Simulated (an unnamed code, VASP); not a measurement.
# Pb7Se8: VASP beside the unnamed code

```
Pb Se
1.0
    -6.10315    0.00000    6.10315
    -6.10315   -6.10315    0.00000
     0.00000   -6.10315    6.10315
Pb Se
7 8
Cartesian
  -4.5774 -1.5258 3.0516
  -2.9068 -3.1963 6.2247
  -6.2479 -5.9584 5.9817
  -0.1447 0.1447 0.1215
  -2.9068 -3.1963 -0.1215
  0.2638 -2.7878 3.0516
  -3.3154 -6.3670 3.0516
  -6.2149 -5.9914 3.0516
  -2.6067 -3.4964 3.0516
  -5.9194 -8.9710 6.2880
  -3.2353 -6.2869 6.2880
  -9.3385 -6.2869 5.9183
  -5.9194 -2.8678 5.9183
  -9.0429 -9.2665 9.1547
  -6.5480 -5.6583 9.1547
```

Change from the starting cell: atom 1 (Pb) set half-way to the vacancy, atoms relaxed in the symmetry of that start.

Alike in both runs: functional PBEsol; k mesh 4 × 4 × 4; occupations gaussian, width 0.1 eV; no spin polarisation.

The unnamed code relaxed the structure, and its values are those at the end. VASP's run is a single point on that final structure, the one shown.

|  | VASP | unnamed code |
| --- | --- | --- |
| version | VASP 6.6.1 | unnamed code |
| potentials or method | VASP PAW PBE potentials, release 64 (Pb_d, Se) | scalar-relativistic, plane waves, PAW |
| plane-wave cutoff (eV) | 520 | 420 |
| valence electrons in the cell | 146 | 226 |

|  | VASP | unnamed code | unnamed code less VASP |
| --- | --- | --- | --- |
| gap on the k mesh at the Fermi level (eV) | none | none | - |
| pressure (GPa) | -1.5 | -1.5 | 0.00 |
| rms of the force components (eV/Å) | 0.004 | 0.005 | +0.0013 |

VASP's potentials were made for PBE, not for PBEsol. A gap of «none» marks a metal or a gap that the smearing closes. VASP's potentials hold 146 valence electrons a cell and the unnamed code's 226, so a difference there can come from the potentials and not from the codes. The unnamed code's warnings: stress scf threshold loose.

Neither program's run includes spin-orbit coupling.

Time and hardware:

- unnamed code: 146 s of wall time on 4 threads of an Intel Xeon 6975P-C (Granite Rapids), started by `dft run input.yaml --threads 4 --pin off --max-ram 9216MiB --backend cpu --events-out ev --progress --plain --runs-dir out`.

Each run was timed once on a shared host, so it is rough. The unnamed code's time covers its whole relaxation, of 9 steps. The unnamed code was a development build. These times show the scale of the cost.
